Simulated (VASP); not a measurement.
# Cr (Im-3m) in VASP: further runs

The runs below take Cr through single point, with r2SCAN.

Everything below comes from runs of VASP 6.6.1. Logs are shortened: lines on timing, memory, paths and dates and some standing lists are left out, and cuts for length are marked.

### 1 The cell of the first run

It takes space group Im-3m (No. 229, cubic). Conventional cell: a = 2.884 Å, b = 2.884 Å, c = 2.884 Å, α = 90.00°, β = 90.00°, γ = 90.00°. Cr (site symmetry m-3m) has 14 Cr at 2.50 to 2.88 Å within 3.3 Å.

### 2 Single point, r2SCAN

POSCAR

```
Cr
1.0
   -1.4419500000      1.4419500000      1.4419500000
    1.4419500000     -1.4419500000      1.4419500000
    1.4419500000      1.4419500000     -1.4419500000
Cr
1
Direct
    0.0000000000      0.0000000000      0.0000000000
```

INCAR.step1

```
SYSTEM = Cr
  PREC = Accurate
  ENCUT = 520
  ISMEAR = 0
  SIGMA = 0.1
  LREAL = .FALSE.
  LASPH = .TRUE.
  NELM = 80
  NBANDS = 12
  GGA = PE
  ALGO = Normal
  EDIFF = 1E-4
  LWAVE = .TRUE.
  LCHARG = .FALSE.
```

INCAR.step2

```
SYSTEM = Cr
  PREC = Accurate
  ENCUT = 520
  EDIFF = 1E-7
  ISMEAR = 0
  SIGMA = 0.1
  LREAL = .FALSE.
  LASPH = .TRUE.
  NELM = 80
  ALGO = Normal
  ISIF = 2
  LWAVE = .FALSE.
  LCHARG = .FALSE.
  METAGGA = R2SCAN
  LMIXTAU = .TRUE.
  NBANDS = 12
  ISTART = 1
```

KPOINTS

```
Automatic mesh
0
G
  16 16 16
  0 0 0
```

Potentials or basis: VASP PAW PBE potentials, release 64 (Cr_pv).

Launch:

```console
$ cat potpaw_PBE.64/Cr_pv/POTCAR > POTCAR
$ cp INCAR.step1 INCAR
$ mpirun -np 1 vasp_std > vasp.out
$ cp INCAR.step2 INCAR
$ mpirun -np 1 vasp_std > vasp.out
```

OUTCAR:

```text
SYSTEM = Cr
   PREC = Accurate
   ENCUT = 520
   EDIFF = 1E-7
   ISMEAR = 0
   LREAL = .FALSE.
   LASPH = .TRUE.
   NELM = 80
   ISIF = 2
   METAGGA = R2SCAN
   ISTART = 1

 ion  position               nearest neighbor table
   1  0.000  0.000  0.000-

  LATTYP: Found a body centered cubic cell.
 ALAT       =     2.8839000000

  Lattice vectors:

 A1 = (  -1.4419500000,   1.4419500000,   1.4419500000)
 A2 = (   1.4419500000,  -1.4419500000,   1.4419500000)
 A3 = (   1.4419500000,   1.4419500000,  -1.4419500000)

Analysis of symmetry for initial positions (statically):
=====================================================================
 Subroutine PRICEL returns:
 Original cell was already a primitive cell.

 Routine SETGRP: Setting up the symmetry group for a
 body centered cubic supercell.

 Subroutine GETGRP returns: Found 48 space group operations
 (whereof 48 operations were pure point group operations)
 out of a pool of 48 trial point group operations.

The static configuration has the point symmetry O_h .

Analysis of symmetry for dynamics (positions and initial velocities):
=====================================================================
 Subroutine PRICEL returns:
 Original cell was already a primitive cell.

 Routine SETGRP: Setting up the symmetry group for a
 body centered cubic supercell.

 Subroutine GETGRP returns: Found 48 space group operations
 (whereof 48 operations were pure point group operations)
 out of a pool of 48 trial point group operations.

The dynamic configuration has the point symmetry O_h .

 Subroutine INISYM returns: Found 48 space group operations
 (whereof 48 operations are pure point group operations),
 and found     1 'primitive' translations

----------------------------------------------------------------------------------------

                                     Primitive cell

  volume of cell :      11.9925

  direct lattice vectors                    reciprocal lattice vectors
    -1.441950000  1.441950000  1.441950000     0.000000000  0.346752661  0.346752661
     1.441950000 -1.441950000  1.441950000     0.346752661  0.000000000  0.346752661
     1.441950000  1.441950000 -1.441950000     0.346752661  0.346752661  0.000000000

  length of vectors
     2.497530662  2.497530662  2.497530662     0.490382316  0.490382316  0.490382316

  position of ions in fractional coordinates (direct lattice)
     0.000000000  0.000000000  0.000000000
[... 76 lines left out ...]
   EDIFF  = 0.1E-06   stopping-criterion for ELM
   LREAL  =      F    real-space projection
   EDIFFG = 0.1E-05   stopping-criterion for IOM
   NSW    =      0    number of steps for IOM
   IBRION =     -1    ionic relax: 0-MD 1-quasi-New 2-CG
   NFREE  =      0    steps in history (QN), initial steepest desc. (CG)
   ISIF   =      2    stress and relaxation
   ISYM   =      2    0-nonsym 1-usesym 2-fastsym
   POTIM  = 0.5000    time-step for ionic-motion
   TEBEG  =    0.0;   TEEND  =   0.0 temperature during run
   PSTRESS=    0.0 pullay stress
   NELECT =      12.0000    total number of electrons
   NUPDOWN=      -1.0000    fix difference up-down
   EMIN   =  10.00;   EMAX   =-10.00  energy-range for DOS
   EFERMI =   0.00;   METHOD = LEGACY
   ISMEAR =     0;   SIGMA  =   0.10  broadening in eV -4-tet -1-fermi 0-gaus
   EFERMI_NEDOS =   21; number of points for ismear=-14 and -15
   IALGO  =     38    algorithm
   IMIX   =      4    mixing-type and parameters
     AMIX     =   0.40;   BMIX     =  1.00
     AMIX_MAG =   1.60;   BMIX_MAG =  1.00
  volume/ion in A,a.u.               =      11.99        80.93
  Fermi-wavevector in a.u.,A,eV,Ry     =   1.637439  3.094310 36.480015  2.681205
  Thomas-Fermi vector in A             =   2.728578
   LORBIT       =      0    0 simple, 1 ext, 2 COOP (PROOUT), +10 PAW based schemes
   METAGGA = R2SCAN    functional components
   LHFCALC =     F    Hartree Fock is set to
   AEXX    =    0.0000 exact exchange contribution
   IVDW    =     0    specifies the selected vdW correction
   LEPSILON=     F    determine dielectric tensor
   LRPA    =     F    only Hartree local field effects (RPA)
 non-spin polarized calculation
 Gauss-broadening in eV      SIGMA  =   0.10
  energy-cutoff  :      520.00
  volume of cell :       11.99
 maximum number of plane-waves:       336
   NGX =  9   NGY =  9   NGZ =  9

 number of electron      11.9999992 magnetization

 Free energy of the ion-electron system (eV)
  ---------------------------------------------------
  ext. energy  EPLUGINS =         0.00000000
  ---------------------------------------------------
  free energy    TOTEN  =       -14.78220228 eV

  energy without entropy =      -14.77954170  energy(sigma->0) =      -14.78087199

 E-fermi :  10.3673     XC(G=0): -14.7403

 val. band max:       10.3289411901   @ k =  -0.1875   0.1875   0.1250
 cond. band min:      10.3801904932   @ k =  -0.3125   0.3125   0.1875
 fundamental gap:      0.0512493031
 Fermi energy:        10.3672824065

 k-point     1 :       0.0000    0.0000    0.0000
  band No.  band energies     occupation
      1     -34.0028      2.00000
      2     -34.0028      2.00000
      3     -34.0027      2.00000
      4       2.1037      2.00000
      5       9.4668      2.00000
      6       9.4669      2.00000
      7       9.4669      2.00000
      8      11.7489      0.00000
      9      11.7489      0.00000
     10      13.4943      0.00000
     11      33.1968      0.00000
     12      33.1968      0.00000
[... 331 lines left out ...]
 k-point    24 :       0.2500    0.1875    0.0000
  band No.  band energies     occupation
      1     -34.6668      2.00000
      2     -34.2717      2.00000
      3     -34.0735      2.00000
      4       6.4208      2.00000
      5       8.1769      2.00000
      6       8.6754      2.00000
      7      11.3185      0.00000
      8      12.1088      0.00000
      9      13.3064      0.00000
     10      13.6655      0.00000
     11      24.1218      0.00000
     12      25.8924      0.00000

 [... further k-points ...]
[... 5 lines left out ...]
  --------------------------------------------------------------------------------------
  -------------------------------------------------------------------------------------
  Total       -1.0268528     -1.0268528     -1.0268528     -0.0000000      0.0000000      0.0000000
  in kB     -137.1854874   -137.1854874   -137.1854874     -0.0000000      0.0000000      0.0000000
  external PRESSURE =    -137.1854874 kB  Pullay stress =       0.0000000 kB

 VOLUME and BASIS-vectors are now :
 -----------------------------------------------------------------------------
  energy-cutoff  :      520.00
  volume of cell :       11.99
      direct lattice vectors                 reciprocal lattice vectors
    -1.441950000  1.441950000  1.441950000     0.000000000  0.346752661  0.346752661
     1.441950000 -1.441950000  1.441950000     0.346752661  0.000000000  0.346752661
     1.441950000  1.441950000 -1.441950000     0.346752661  0.346752661  0.000000000

 POSITION                                       TOTAL-FORCE (eV/Angst)
 -----------------------------------------------------------------------------------
      0.00000      0.00000      0.00000         0.000000     -0.000000      0.000000
 -----------------------------------------------------------------------------------
    total drift:                                0.000000     -0.000000      0.000000

  FREE ENERGIE OF THE ION-ELECTRON SYSTEM (eV)
  ---------------------------------------------------
  free  energy   TOTEN  =       -14.7822022830 eV

  energy  without entropy=      -14.7795417032  energy(sigma->0) =      -14.78087199
```

OSZICAR.step1:

```text
N       E                     dE             d eps       ncg     rms          rms(c)
DAV:   1     0.817353799718E+02    0.81735E+02   -0.71399E+03  3496   0.119E+03
DAV:   2    -0.998339961664E+01   -0.91719E+02   -0.88417E+02  3572   0.299E+02
DAV:   3    -0.112315041840E+02   -0.12481E+01   -0.12413E+01  3892   0.416E+01
DAV:   4    -0.112383165188E+02   -0.68123E-02   -0.68122E-02  3728   0.308E+00
DAV:   5    -0.112383995827E+02   -0.83064E-04   -0.83065E-04  3776   0.313E-01    0.124E+01
DAV:   6    -0.953343576544E+01    0.17050E+01   -0.47878E+00  3640   0.363E+01    0.216E+00
DAV:   7    -0.951565894801E+01    0.17777E-01   -0.68218E-02  3568   0.375E+00    0.111E+00
DAV:   8    -0.950571522307E+01    0.99437E-02   -0.29793E-03  3820   0.884E-01    0.137E-01
DAV:   9    -0.950562951948E+01    0.85704E-04   -0.53581E-04  3528   0.361E-01
   1 F= -.95056295E+01 E0= -.95038629E+01  d E =-.353320E-02
```

Wall time 79 s (1 thread of Intel Xeon Platinum 8488C (Sapphire Rapids), shared host); peak memory 0.13 GiB.

What came out:

| Property | Result |
| --- | --- |
| Free energy | -14.7822 eV |
| Pressure | -13.7 GPa |
| Band gap on the k mesh | zero (band 6 reaches 12.75 eV, above the bottom of band 7 at 9.47 eV) |

Caveat: the PAW data sets were made with another functional, which shifts forces and pressure a little; the run has no spin polarisation. Spin polarisation is off, so any magnetic state and its effect on volume and gap are missing.

### 3 Single point, r2SCAN, collinear spin, antiferromagnetic start

This run uses another cell than the first one: it holds 2 atoms, not 1.

POSCAR

```
Cr
1.0
    2.8850000000      0.0000000000      0.0000000000
    0.0000000000      2.8850000000      0.0000000000
    0.0000000000      0.0000000000      2.8850000000
Cr
2
Direct
    0.0000000000      0.0000000000      0.0000000000
    0.5000000000      0.5000000000      0.5000000000
```

INCAR.step1

```
  ALGO = Normal
  EDIFF = 1E-4
  ENCUT = 520
  GGA = PE
  ISMEAR = 0
  ISPIN = 2
  LASPH = True
  LCHARG = False
  LMAXMIX = 4
  LREAL = False
  LWAVE = True
  MAGMOM = 1.5 -1.5
  NBANDS = 23
  NELM = 150
  PREC = Accurate
  SIGMA = 0.1
```

INCAR.step2

```
  ALGO = Normal
  EDIFF = 1E-6
  ENCUT = 520
  ISIF = 2
  ISMEAR = 0
  ISPIN = 2
  ISTART = 1
  LASPH = True
  LCHARG = True
  LELF = True
  LMAXMIX = 4
  LMIXTAU = True
  LORBIT = 11
  LREAL = False
  LVHAR = True
  LWAVE = False
  MAGMOM = 1.5 -1.5
  METAGGA = R2SCAN
  NBANDS = 23
  NELM = 150
  PREC = Accurate
  SIGMA = 0.1
```

KPOINTS

```
k-points
0
Gamma
  14 14 14
```

Potentials or basis: VASP PAW PBE potentials, release 64 (Cr_pv).

Launch:

```console
$ cat potpaw_PBE.64/Cr_pv/POTCAR > POTCAR
$ cp INCAR.step1 INCAR
$ mpirun -np 1 vasp_std > vasp.out
$ cp INCAR.step2 INCAR
$ mpirun -np 1 vasp_std > vasp.out
```

OUTCAR:

```text
EDIFF = 1E-6
   ENCUT = 520
   ISIF = 2
   ISMEAR = 0
   ISPIN = 2
   ISTART = 1
   LASPH = True
   LORBIT = 11
   LREAL = False
   METAGGA = R2SCAN
   NELM = 150
   PREC = Accurate

 ion  position               nearest neighbor table
   1  0.000  0.000  0.000-   2 2.50   2 2.50   2 2.50   2 2.50   2 2.50   2 2.50   2 2.50   2 2.50

   2  0.500  0.500  0.500-   1 2.50   1 2.50   1 2.50   1 2.50   1 2.50   1 2.50   1 2.50   1 2.50

  LATTYP: Found a simple cubic cell.
 ALAT       =     2.8850000000

  Lattice vectors:

 A1 = (   2.8850000000,   0.0000000000,   0.0000000000)
 A2 = (   0.0000000000,   2.8850000000,   0.0000000000)
 A3 = (   0.0000000000,   0.0000000000,   2.8850000000)

Analysis of symmetry for initial positions (statically):
=====================================================================
 Subroutine PRICEL returns following result:

  LATTYP: Found a body centered cubic cell.
 ALAT       =     2.8850000000
[... 12 lines left out ...]
 Subroutine GETGRP returns: Found 48 space group operations
 (whereof 48 operations were pure point group operations)
 out of a pool of 48 trial point group operations.

The static configuration has the point symmetry O_h .

Analysis of symmetry for dynamics (positions and initial velocities):
=====================================================================
 Subroutine PRICEL returns following result:

  LATTYP: Found a body centered cubic cell.
 ALAT       =     2.8850000000
[... 12 lines left out ...]
 Subroutine GETGRP returns: Found 48 space group operations
 (whereof 48 operations were pure point group operations)
 out of a pool of 48 trial point group operations.

The dynamic configuration has the point symmetry O_h .

Analysis of structural, dynamic, and magnetic symmetry:
=====================================================================
 Subroutine PRICEL returns following result:

  LATTYP: Found a body centered cubic cell.
 ALAT       =     2.8850000000
[... 12 lines left out ...]
 Subroutine GETGRP returns: Found 48 space group operations
[... 139 lines left out ...]

 number of electron      23.9999981 magnetization       0.0000000

 number of electron      23.9999981 magnetization      -0.0000000

 Free energy of the ion-electron system (eV)
  ---------------------------------------------------
  ext. energy  EPLUGINS =         0.00000000
  ---------------------------------------------------
  free energy    TOTEN  =       -30.08417424 eV

  energy without entropy =      -30.08303215  energy(sigma->0) =      -30.08360320

 E-fermi :  10.6205     XC(G=0): -14.6195

 val. band max:       10.6004839567   @ k =   0.5000   0.5000   0.1429
 cond. band min:      10.6636212774   @ k =   0.4286   0.0714   0.0714
 fundamental gap:      0.0631373207
 Fermi energy:        10.6204523415

 spin component 1

 k-point     1 :       0.0000    0.0000    0.0000
  band No.  band energies     occupation
      1     -35.2664      1.00000
      2     -35.2664      1.00000
      3     -35.2664      1.00000
      4     -32.2632      1.00000
      5     -32.2632      1.00000
      6     -32.2631      1.00000
[... 613 lines left out ...]
     22      26.2508      0.00000
     23      26.9944      0.00000

 [... further k-points ...]

 spin component 2

 k-point     1 :       0.0000    0.0000    0.0000
  band No.  band energies     occupation
      1     -35.2664      1.00000
      2     -35.2664      1.00000
      3     -35.2664      1.00000
      4     -32.2632      1.00000
      5     -32.2632      1.00000
      6     -32.2631      1.00000
[... 613 lines left out ...]
     22      26.2508      0.00000
     23      26.9944      0.00000

 [... further k-points ...]
[... 5 lines left out ...]
  --------------------------------------------------------------------------------------
  -------------------------------------------------------------------------------------
  Total        1.5971274      1.5971274      1.5971274      0.0000000      0.0000000      0.0000000
  in kB      106.5645333    106.5645333    106.5645333      0.0000000      0.0000000      0.0000000
  external PRESSURE =     106.5645333 kB  Pullay stress =       0.0000000 kB

 VOLUME and BASIS-vectors are now :
 -----------------------------------------------------------------------------
  energy-cutoff  :      520.00
  volume of cell :       24.01
      direct lattice vectors                 reciprocal lattice vectors
     2.885000000  0.000000000  0.000000000     0.346620451  0.000000000  0.000000000
     0.000000000  2.885000000  0.000000000     0.000000000  0.346620451  0.000000000
     0.000000000  0.000000000  2.885000000     0.000000000  0.000000000  0.346620451

 POSITION                                       TOTAL-FORCE (eV/Angst)
 -----------------------------------------------------------------------------------
      0.00000      0.00000      0.00000         0.000000      0.000000      0.000000
      1.44250      1.44250      1.44250        -0.000000     -0.000000     -0.000000
 -----------------------------------------------------------------------------------
    total drift:                                0.000000      0.000000     -0.000000

  FREE ENERGIE OF THE ION-ELECTRON SYSTEM (eV)
  ---------------------------------------------------
  free  energy   TOTEN  =       -30.0841742434 eV

  energy  without entropy=      -30.0830321469  energy(sigma->0) =      -30.08360320

 total charge

# of ion       s       p       d       tot
------------------------------------------
    1        0.685   6.400   4.137  11.221
    2        0.685   6.400   4.137  11.221
--------------------------------------------------
tot          1.370  12.800   8.273  22.443

 magnetization (x)

# of ion       s       p       d       tot
------------------------------------------
    1        0.080   0.038   2.224   2.342
    2       -0.080  -0.038  -2.224  -2.342
--------------------------------------------------
tot          0.000   0.000   0.000   0.000
```

Run time: 4.5 min. Hardware: 1 thread of Intel Xeon Platinum 8488C (Sapphire Rapids), shared host; peak memory 0.22 GiB.

Results:

```yaml
Free_energy: -30.0842 eV
Pressure: 10.7 GPa
Band_gap_on_the_k_mesh: zero (filled and empty bands overlap)
Net_moment: 0.00 μB per cell
Site_moments: Cr +2.34, -2.34 μB
Valence_electrons_inside_the_program's_atomic_spheres: Cr 11.22
```

Levels at points of the mesh, in eV from the Fermi level:
Spin up:
```csv
k point,band 10,band 11,band 12,band 13,band 14,band 15
"(0.00, 0.00, 0.00)",-1.34,-1.34,-1.34,1.31,1.72,1.72
"(0.50, 0.00, 0.00)",-1.66,-1.66,-0.69,-0.47,1.10,1.10
"(0.50, 0.50, 0.00)",-2.70,0.67,0.67,0.67,1.08,1.41
"(0.50, 0.50, 0.50)",-1.52,-1.52,-1.52,0.73,0.73,1.27
```
Spin down:
| k point | band 9 | band 10 | band 11 | band 12 | band 13 | band 14 | band 15 | band 16 |
| --- | --- | --- | --- | --- | --- | --- | --- | --- |
| (0.00, 0.00, 0.00) | -4.34 | -1.34 | -1.34 | -1.34 | 1.31 | 1.72 | 1.72 | 3.26 |
| (0.50, 0.00, 0.00) | -2.60 | -1.66 | -1.66 | -0.69 | -0.47 | 1.10 | 1.10 | 1.22 |
| (0.50, 0.50, 0.00) | -2.70 | -2.70 | 0.67 | 0.67 | 0.67 | 1.08 | 1.41 | 1.89 |
| (0.50, 0.50, 0.50) | -3.32 | -1.52 | -1.52 | -1.52 | 0.73 | 0.73 | 1.27 | 3.17 |

Caveat: the PAW data sets were made with another functional, which shifts forces and pressure a little.
